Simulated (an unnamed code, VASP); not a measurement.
# SiO2 in VASP and in the unnamed code

The input INCAR:

```
PREC = Accurate
ENCUT = 910
EDIFF = 1E-6
ISMEAR = 0
SIGMA = 0.05
LREAL = False
LASPH = True
NELM = 120
ALGO = Normal
ISIF = 2
LWAVE = False
LCHARG = False
NBANDS = 25
GGA_COMPAT = False
```

Contents of KPOINTS:

```
Automatic mesh
0
Gamma
  6 6 8
```

Contents of POSCAR:

```
SiO2
1.0
    4.2050000000      0.0000000000      0.0000000000
    0.0000000000      4.2050000000      0.0000000000
    0.0000000000      0.0000000000      2.4058000000
Si O
2 4
Direct
    0.5000000000      0.5000000000      0.5000000000
    0.0000000000      0.0000000000      0.0000000000
    0.6944252994      0.6944252994      0.0000000000
    0.1944252994      0.8055747006      0.5000000000
    0.3055747006      0.3055747006      0.0000000000
    0.8055747006      0.1944252994      0.5000000000
```

Input for the unnamed code:

```yaml
crystal:
  lattice:
    - [4.205, 0.0, 0.0]
    - [0.0, 4.205, 0.0]
    - [0.0, 0.0, 2.4058]
  atoms:
    - { symbol: Si, position: [0.5, 0.5, 0.5] }
    - { symbol: Si, position: [0.0, 0.0, 0.0] }
    - { symbol: O, position: [0.6944252994, 0.6944252994, 0.0] }
    - { symbol: O, position: [0.1944252994, 0.8055747006, 0.5] }
    - { symbol: O, position: [0.3055747006, 0.3055747006, 0.0] }
    - { symbol: O, position: [0.8055747006, 0.1944252994, 0.5] }
basis:
  ecutwfc: 520.0
kpoints:
  mp_grid: { grid: [6, 6, 8] }
hamiltonian:
  xc: lda
  pseudopotentials: { kind: paw, paw: { folder: soft_1 } }
scf:
  occupations: { method: gaussian, width: 0.05 }
output:
  forces: true
  stress: true
  eigenvalues: true
```

Alike in both runs: task single point; functional LDA; k mesh 6 × 6 × 8; occupations gaussian, width 0.05 eV; no spin polarisation.

```csv
,VASP,unnamed code
version,VASP 6.6.1,unnamed code
potentials or method,"VASP PAW LDA potentials, release 64 (Si, O_h), cutoff 910 eV","scalar-relativistic, plane waves, PAW"
valence electrons in the cell,32,32
```

VASP gave:

```
gap on the k mesh at the Fermi level (eV) : 7.37
least direct gap on the mesh (eV)         : 7.37
rms of the force components (eV/Å)        : 0.130
```

Task: What did the unnamed code give for the same quantities?

Result: gap on the k mesh at the Fermi level (eV): 7.35; least direct gap on the mesh (eV): 7.35; rms of the force components (eV/Å): 0.109.

LDA's correlation is that of Perdew and Zunger in VASP and of Perdew and Wang (1992) in the unnamed code. Atom by atom the forces differ by 0.022 eV/Å (rms over components).

Noted on VASP's run: the cutoff is short for stress, so the pressure is rough.

How long it took:

|  | VASP | unnamed code |
| --- | --- | --- |
| wall time | not given | 3.7 s |
| run on | 1 core | 2 threads |
| processor | Intel Xeon Platinum 8559C (Emerald Rapids) | Arm Neoverse N1 |
| launch command | `mpirun -np 1 vasp_std > vasp.out` | `dft run input.yaml --threads 2 --pin off --max-ram 4096MiB --backend cpu --events-out ev --progress --plain --runs-dir out` |

Each run was timed once on a host shared with other jobs, which can slow it. A time includes anything else that the run computed. The unnamed code was a development build. These times show the scale of the cost.
